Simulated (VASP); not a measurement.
# BN in VASP: further runs

Runs on BN. Level: LDA. Tasks: single point.

Program: VASP 6.6.1. These are calculated values, not measurements. Logs are shortened: lines on timing, memory, paths and dates and some standing lists are left out, and cuts for length are marked.

## (1) The cell of the first run

The cell holds a slab with vacuum, 2 atoms: a = 2.349 Å, b = 2.349 Å, c = 28.000 Å, α = 90.00°, β = 90.00°, γ = 120.00°.

## (2) Single point, LDA

INCAR reads:

```
SYSTEM = BN
ALGO = Normal
DIPOL = 0.5 0.5 0.500
EDIFF = 1E-6
ENCUT = 520
GGA_COMPAT = .False.
IDIPOL = 3
ISIF = 2
ISMEAR = 0
LASPH = .True.
LCHARG = .False.
LDIPOL = .True.
LREAL = .False.
LWAVE = .False.
NBANDS = 11
NELM = 120
NELMDL = -8
PREC = Accurate
SIGMA = 0.02
```

KPOINTS reads:

```
k-points
0
Gamma
  12 12 1
  0 0 0
```

POSCAR reads:

```
BN
1.0
    2.3490000000      0.0000000000      0.0000000000
   -1.1745000000      2.0342936735      0.0000000000
    0.0000000000      0.0000000000     28.0000000000
B N
1 1
Direct
    0.3333333333      0.6666666667      0.5025535714
    0.6666666667      0.3333333333      0.4974464286
```

Potentials or basis: VASP PAW LDA potentials, release 64 (B, N).

Launch:

```console
$ cat potpaw_LDA.64/B/POTCAR potpaw_LDA.64/N/POTCAR > POTCAR
$ mpirun -np 1 vasp_std > vasp.out
```

OUTCAR:

```text
SYSTEM = BN
   EDIFF = 1E-6
   ENCUT = 520
   ISIF = 2
   ISMEAR = 0
   LASPH = .True.
   LREAL = .False.
   NELM = 120
   NELMDL = -8
   PREC = Accurate

 ion  position               nearest neighbor table
   1  0.333  0.667  0.503-   2 1.36   2 1.36   2 1.36
   2  0.667  0.333  0.497-   1 1.36   1 1.36   1 1.36

  LATTYP: Found a hexagonal cell.
 ALAT       =     2.3490000000
 C/A-ratio  =    11.9199659430

  Lattice vectors:

 A1 = (   2.3490000000,   0.0000000000,   0.0000000000)
 A2 = (  -1.1745000000,   2.0342936735,   0.0000000000)
 A3 = (   0.0000000000,   0.0000000000,  28.0000000000)

Analysis of symmetry for initial positions (statically):
=====================================================================
 Subroutine PRICEL returns:
 Original cell was already a primitive cell.

 Routine SETGRP: Setting up the symmetry group for a
 hexagonal supercell.

 Subroutine GETGRP returns: Found  6 space group operations
 (whereof  6 operations were pure point group operations)
 out of a pool of 24 trial point group operations.

The static configuration has the point symmetry C_3v.

Analysis of symmetry for dynamics (positions and initial velocities):
=====================================================================
 Subroutine PRICEL returns:
 Original cell was already a primitive cell.

 Routine SETGRP: Setting up the symmetry group for a
 hexagonal supercell.

 Subroutine GETGRP returns: Found  6 space group operations
 (whereof  6 operations were pure point group operations)
 out of a pool of 24 trial point group operations.

The dynamic configuration has the point symmetry C_3v.

 Subroutine INISYM returns: Found  6 space group operations
 (whereof  6 operations are pure point group operations),
 and found     1 'primitive' translations

----------------------------------------------------------------------------------------

                                     Primitive cell

  volume of cell :     133.7996

  direct lattice vectors                    reciprocal lattice vectors
     2.349000000  0.000000000  0.000000000     0.425713069  0.245785555  0.000000000
    -1.174500000  2.034293674  0.000000000     0.000000000  0.491571110  0.000000000
     0.000000000  0.000000000 28.000000000     0.000000000  0.000000000  0.035714286

  length of vectors
     2.349000000  2.349000000 28.000000000     0.491571110  0.491571110  0.035714286

  position of ions in fractional coordinates (direct lattice)
     0.333333333  0.666666667  0.502553571
     0.666666667  0.333333333  0.497446429

  ion indices of the primitive-cell ions
   primitive index   ion index
                 1           1
                 2           2

----------------------------------------------------------------------------------------

 KPOINTS: k-points

Automatic generation of k-mesh.
 Grid dimensions read from file:
 generate k-points for:   12   12    1

 Generating k-lattice:

  Cartesian coordinates                     Fractional coordinates (reciprocal lattice)
     0.035476089  0.020482130  0.000000000     0.083333333  0.000000000  0.000000000
     0.000000000  0.040964259  0.000000000     0.000000000  0.083333333  0.000000000
     0.000000000  0.000000000  0.035714286     0.000000000  0.000000000  1.000000000

  Length of vectors
     0.040964259  0.040964259  0.035714286

  Shift w.r.t. Gamma in fractional coordinates (k-lattice)
     0.000000000  0.000000000  0.000000000

 Subroutine IBZKPT returns following result:
 ===========================================

 Found     19 irreducible k-points:

 Following reciprocal coordinates:
            Coordinates               Weight
  0.000000  0.000000  0.000000      1.000000
  0.083333 -0.000000  0.000000      6.000000
  0.166667 -0.000000  0.000000      6.000000
  0.250000 -0.000000  0.000000      6.000000
  0.333333 -0.000000  0.000000      6.000000
  0.416667 -0.000000  0.000000      6.000000
[... 11 lines left out ...]
  0.333333  0.250000  0.000000     12.000000
  0.333333  0.333333  0.000000      2.000000
   k-points           NKPTS =     19   k-points in BZ     NKDIM =     19   number of bands    NBANDS=     11
   number of dos      NEDOS =    301   number of ions     NIONS =      2
   total plane-waves  NPLWV =  68040
   dimension x,y,z NGX =    18 NGY =   18 NGZ =  210
   dimension x,y,z NGXF=    36 NGYF=   36 NGZF=  420
   ions per type =               1   1
   NGX,Y,Z   is equivalent  to a cutoff of  12.74, 12.74, 12.47 a.u.
   NGXF,Y,Z  is equivalent  to a cutoff of  25.48, 25.48, 24.94 a.u.
 SYSTEM =  BN
   PREC   = accura    normal or accurate (medium, high low for compatibility)
   ISTART =      0    job   : 0-new  1-cont  2-samecut
   ICHARG =      2    charge: 1-file 2-atom 10-const
   ISPIN  =      1    spin polarized calculation?
   LNONCOLLINEAR =      F non collinear calculations
   LSORBIT =      F    spin-orbit coupling
   LASPH  =      T    aspherical Exc in radial PAW
   ENCUT  =  520.0 eV  38.22 Ry    6.18 a.u.   4.37  4.37 52.06*2*pi/ulx,y,z
   NELM   =    120;   NELMIN=  2; NELMDL= -8     # of ELM steps
   EDIFF  = 0.1E-05   stopping-criterion for ELM
   LREAL  =      F    real-space projection
   EDIFFG = 0.1E-04   stopping-criterion for IOM
   NSW    =      0    number of steps for IOM
   IBRION =     -1    ionic relax: 0-MD 1-quasi-New 2-CG
   NFREE  =      0    steps in history (QN), initial steepest desc. (CG)
   ISIF   =      2    stress and relaxation
   ISYM   =      2    0-nonsym 1-usesym 2-fastsym
   POTIM  = 0.5000    time-step for ionic-motion
   TEBEG  =    0.0;   TEEND  =   0.0 temperature during run
   PSTRESS=    0.0 pullay stress
   NELECT =       8.0000    total number of electrons
   NUPDOWN=      -1.0000    fix difference up-down
   EMIN   =  10.00;   EMAX   =-10.00  energy-range for DOS
   EFERMI =   0.00;   METHOD = LEGACY
   ISMEAR =     0;   SIGMA  =   0.02  broadening in eV -4-tet -1-fermi 0-gaus
   EFERMI_NEDOS =   21; number of points for ismear=-14 and -15
   IALGO  =     38    algorithm
   IMIX   =      4    mixing-type and parameters
     AMIX     =   0.40;   BMIX     =  1.00
     AMIX_MAG =   1.60;   BMIX_MAG =  1.00
  volume/ion in A,a.u.               =      66.90       451.46
  Fermi-wavevector in a.u.,A,eV,Ry     =   0.640157  1.209722  5.575683  0.409801
  Thomas-Fermi vector in A             =   1.706071
   LORBIT       =      0    0 simple, 1 ext, 2 COOP (PROOUT), +10 PAW based schemes
   GGA     = CA    functional components
   LHFCALC =     F    Hartree Fock is set to
   AEXX    =    0.0000 exact exchange contribution
   IVDW    =     0    specifies the selected vdW correction
   LEPSILON=     F    determine dielectric tensor
   LRPA    =     F    only Hartree local field effects (RPA)
 non-spin polarized calculation
 Gauss-broadening in eV      SIGMA  =   0.02
  energy-cutoff  :      520.00
  volume of cell :      133.80
 maximum number of plane-waves:      3699
 NGX is ok and might be reduce to    18
   NGX =  9   NGY =  9   NGZ =105

 dipolmoment           0.000000      0.000000      0.000000 electrons x Angstroem

 number of electron       8.0000003 magnetization

 dipolmoment           0.000000      0.000000     -0.033018 electrons x Angstroem

 Free energy of the ion-electron system (eV)
  ---------------------------------------------------
  ext. energy  EPLUGINS =         0.00000000
  ---------------------------------------------------
  free energy    TOTEN  =       -18.64441511 eV

  energy without entropy =      -18.64441511  energy(sigma->0) =      -18.64441511

 E-fermi :  -4.5611     XC(G=0):  -1.6217

 val. band max:       -4.7537485703   @ k =   0.3333   0.3333   0.0000
 cond. band min:      -0.6700487813   @ k =   0.0000   0.0000   0.0000
 fundamental gap:      4.0836997890
 Fermi energy:        -4.5610727747

 k-point     1 :       0.0000    0.0000    0.0000
  band No.  band energies     occupation
      1     -23.3669      2.00000
      2     -11.1151      2.00000
      3      -5.6697      2.00000
      4      -5.6697      2.00000
      5      -0.6700      0.00000
      6       0.5720      0.00000
      7       1.0343      0.00000
      8       1.4753      0.00000
      9       1.8216      0.00000
     10       2.4838      0.00000
     11       2.7566      0.00000

 k-point     2 :       0.0833   -0.0000    0.0000
  band No.  band energies     occupation
      1     -23.2137      2.00000
      2     -10.9071      2.00000
      3      -6.2785      2.00000
      4      -5.9874      2.00000
      5      -0.4264      0.00000
      6       0.8239      0.00000
      7       1.2852      0.00000
      8       1.7217      0.00000
      9       2.0731      0.00000
     10       2.7285      0.00000
     11       3.0074      0.00000

 k-point     3 :       0.1667   -0.0000    0.0000
  band No.  band energies     occupation
      1     -22.7608      2.00000
      2     -10.2968      2.00000
      3      -7.8263      2.00000
      4      -6.7524      2.00000
      5       0.2753      0.00000
      6       1.5784      0.00000
      7       2.0349      0.00000
      8       2.4550      0.00000
      9       2.8253      0.00000
     10       3.4521      0.00000
     11       3.7552      0.00000

 k-point     4 :       0.2500   -0.0000    0.0000
  band No.  band energies     occupation
      1     -22.0324      2.00000
      2      -9.9484      2.00000
      3      -9.1788      2.00000
      4      -7.6278      2.00000
      5       1.3500      0.00000
      6       2.8313      0.00000
      7       3.2764      0.00000
      8       3.6179      0.00000
      9       4.0651      0.00000
     10       4.5439      0.00000
     11       4.9844      0.00000

 k-point     5 :       0.3333   -0.0000    0.0000
  band No.  band energies     occupation
      1     -21.0932      2.00000
      2     -11.9139      2.00000
      3      -8.3727      2.00000
      4      -7.9465      2.00000
      5       2.1165      0.00000
      6       4.1499      0.00000
      7       4.6170      0.00000
      8       5.0226      0.00000
      9       5.6037      0.00000
     10       5.8719      0.00000
     11       6.6082      0.00000
[... 141 lines left out ...]
 k-point    16 :       0.4167    0.1667    0.0000
  band No.  band energies     occupation
      1     -19.3174      2.00000
      2     -14.0758      2.00000
      3     -10.4466      2.00000
      4      -5.4180      2.00000
      5       0.1783      0.00000
      6       7.9705      0.00000
      7       8.8718      0.00000
      8       9.8906      0.00000
      9      10.1219      0.00000
     10      10.3939      0.00000
     11      10.5127      0.00000

 k-point    17 :       0.2500    0.2500    0.0000
  band No.  band energies     occupation
      1     -19.8149      2.00000
      2     -12.9398      2.00000
      3     -10.8396      2.00000
      4      -6.1598      2.00000
      5       1.2701      0.00000
      6       6.2412      0.00000
      7       7.3610      0.00000
      8       7.6098      0.00000
      9       8.1107      0.00000
     10       8.6299      0.00000
     11       9.0471      0.00000

 k-point    18 :       0.3333    0.2500    0.0000
  band No.  band energies     occupation
      1     -19.1213      2.00000
      2     -13.7182      2.00000
      3     -11.4402      2.00000
      4      -5.1601      2.00000
      5       0.3641      0.00000
      6       7.8070      0.00000
      7       8.7691      0.00000
      8       9.8782      0.00000
      9      10.3137      0.00000
     10      10.8069      0.00000
     11      10.9913      0.00000

 k-point    19 :       0.3333    0.3333    0.0000
  band No.  band energies     occupation
      1     -18.8412      2.00000
      2     -13.7561      2.00000
      3     -11.9833      2.00000
      4      -4.7537      2.00000
      5       0.1419      0.00000
      6       7.5594      0.00000
      7      10.2736      0.00000
      8      11.0537      0.00000
      9      11.1572      0.00000
     10      12.5315      0.00000
     11      12.6280      0.00000

------------------------ aborting loop because EDIFF is reached ----------------------------------------

 vacuum level on the upper side and lower side of the slab       (xc-potential included)        -0.623         0.604

  FORCE on cell =-STRESS in cart. coord.  units (eV):
  Direction    XX          YY          ZZ          XY          YZ          ZX
  --------------------------------------------------------------------------------------
  -------------------------------------------------------------------------------------
  Total        7.9138862      7.9138862     -0.2906150      0.0000000      0.0000000     -0.0000000
  in kB       94.7645030     94.7645030     -3.4799571      0.0000000      0.0000000     -0.0000000
  external PRESSURE =      62.0163496 kB  Pullay stress =       0.0000000 kB

 VOLUME and BASIS-vectors are now :
 -----------------------------------------------------------------------------
  energy-cutoff  :      520.00
  volume of cell :      133.80
      direct lattice vectors                 reciprocal lattice vectors
     2.349000000  0.000000000  0.000000000     0.425713069  0.245785555  0.000000000
    -1.174500000  2.034293674  0.000000000     0.000000000  0.491571110  0.000000000
     0.000000000  0.000000000 28.000000000     0.000000000  0.000000000  0.035714286

 POSITION                                       TOTAL-FORCE (eV/Angst)
 -----------------------------------------------------------------------------------
     -0.00000      1.35620     14.07150        -0.000000      0.000000     -1.887906
      1.17450      0.67810     13.92850         0.000000     -0.000000      1.887906
 -----------------------------------------------------------------------------------
    total drift:                                0.000000      0.000000      0.000122

  FREE ENERGIE OF THE ION-ELECTRON SYSTEM (eV)
  ---------------------------------------------------
  free  energy   TOTEN  =       -18.6444151121 eV

  energy  without entropy=      -18.6444151121  energy(sigma->0) =      -18.64441511

 vacuum level on the upper side and lower side of the slab         0.423         1.674
```

Run time: 51 s. Hardware: 1 thread of Intel Xeon Platinum 8488C (Sapphire Rapids), shared host; peak memory 0.2 GiB.

Results:

* Free energy: -18.6444 eV
* Largest force: 1.888 eV/Å
* Band gap on the k mesh: 4.08 eV (least direct gap 4.90 eV)

Forces on the atoms (eV/Å):
```
B    0.000  0.000 -1.888
N    0.000  0.000  1.888
```

## (3) Single point, LDA

INCAR reads:

```
  ALGO = Normal
  DIPOL = 0.5 0.5 0.500
  EDIFF = 1E-6
  ENCUT = 520
  GGA_COMPAT = False
  IDIPOL = 3
  ISIF = 2
  ISMEAR = 0
  LASPH = True
  LCHARG = False
  LDIPOL = True
  LREAL = False
  LWAVE = False
  NBANDS = 11
  NELM = 120
  NELMDL = -8
  PREC = Accurate
  SIGMA = 0.02
```

KPOINTS reads:

```
k-points
0
Gamma
  12 12 1
```

POSCAR reads:

```
BN
1.0
    2.3490000000      0.0000000000      0.0000000000
   -1.1745000000      2.0342936735      0.0000000000
    0.0000000000      0.0000000000     28.0000000000
B N
1 1
Direct
    0.3333333333      0.6666666667      0.5076607143
    0.6666666667      0.3333333333      0.4923392857
```

Potentials or basis: VASP PAW LDA potentials, release 64 (B, N).

Launch:

```console
$ cat potpaw_LDA.64/B/POTCAR potpaw_LDA.64/N/POTCAR > POTCAR
$ mpirun -np 1 vasp_std > vasp.out
```

It took 51 s on 1 thread of Intel Xeon Platinum 8488C (Sapphire Rapids), shared host; peak memory 0.2 GiB.

The run converged. Its results:

| Item | Value |
| --- | --- |
| Free energy | -17.5103 eV |
| Largest force | 6.182 eV/Å |
| Band gap on the k mesh | 2.00 eV |

Forces in eV/Å, atoms in the order of the input:
```
B    0.000  0.000 -6.182
N    0.000  0.000  6.182
```

Levels at points of the mesh, in eV from the valence-band top:
```csv
k point,band 2,band 3,band 4,band 5,band 6,band 7
"(0.00, 0.00, 0.00)",-6.56,0.00,0.00,2.00,4.07,4.60
"(0.50, 0.00, 0.00)",-9.44,-3.33,-1.39,3.13,9.67,12.15
```

## (4) Single point, LDA

INCAR reads:

```
SYSTEM = BN
PREC = Accurate
ENCUT = 520
EDIFF = 1E-6
ISMEAR = 0
SIGMA = 0.02
LREAL = .False.
LASPH = .True.
NELM = 120
ALGO = Normal
ISIF = 2
LWAVE = .False.
LCHARG = .False.
LDIPOL = .True.
IDIPOL = 3
DIPOL = 0.5 0.5 0.500
GGA = CA
NBANDS = 11
GGA_COMPAT = .False.
NELMDL = -8
```

KPOINTS reads:

```
regular mesh
0
Gamma
  12 12 1
  0 0 0
```

POSCAR reads:

```
BN
1.0
    2.3490000000      0.0000000000      0.0000000000
   -1.1745000000      2.0342936735      0.0000000000
    0.0000000000      0.0000000000     28.0000000000
B N
1 1
Direct
    0.3333333333      0.6666666667      0.5127500000
    0.6666666667      0.3333333333      0.4872500000
```

Launch:

```console
$ cat potpaw_LDA.64/B/POTCAR potpaw_LDA.64/N/POTCAR > POTCAR
$ mpirun -np 1 vasp_std > vasp.out
```

Wall time 52 s (1 thread of Intel Xeon Platinum 8488C (Sapphire Rapids), shared host); peak memory 0.2 GiB.

Results (log left out):

| Item | Value |
| --- | --- |
| Free energy | -15.2090 eV |
| Largest force | 8.724 eV/Å |
| Band gap on the k mesh | zero (bands 4 and 5 overlap by 0.65 eV) |

Forces in eV/Å, atoms in the order of the input:
```
B    0.000  0.000 -8.724
N    0.000  0.000  8.724
```

Levels at points of the mesh, in eV from the Fermi level:
| k point | band 1 | band 2 | band 3 | band 4 | band 5 | band 6 | band 7 | band 8 |
| --- | --- | --- | --- | --- | --- | --- | --- | --- |
| (0.00, 0.00, 0.00) | -19.18 | -7.57 | -0.57 | 0.64 | 0.64 | 3.56 | 4.32 | 5.18 |
| (0.50, 0.00, 0.00) | -14.84 | -9.63 | -2.59 | -2.53 | 0.97 | 6.76 | 11.38 | 11.94 |

## (5) Overview

| cell | gap on the mesh (eV) | largest force (eV/Å) |
| --- | --- | --- |
| as given, atomic positions A | 4.08 | 1.89 |
| as given, atomic positions B | 2.00 | 6.18 |
| as given, atomic positions C | none | 8.72 |

Alike in all rows: task single point; level LDA; potentials or basis VASP PAW LDA potentials, release 64 (B, N); no spin polarisation; k mesh 12 × 12 × 1; cutoff (eV) 520; smearing gaussian 0.02 eV.

Total energies depend on the potentials used, so only differences within one code and one set of settings carry meaning.
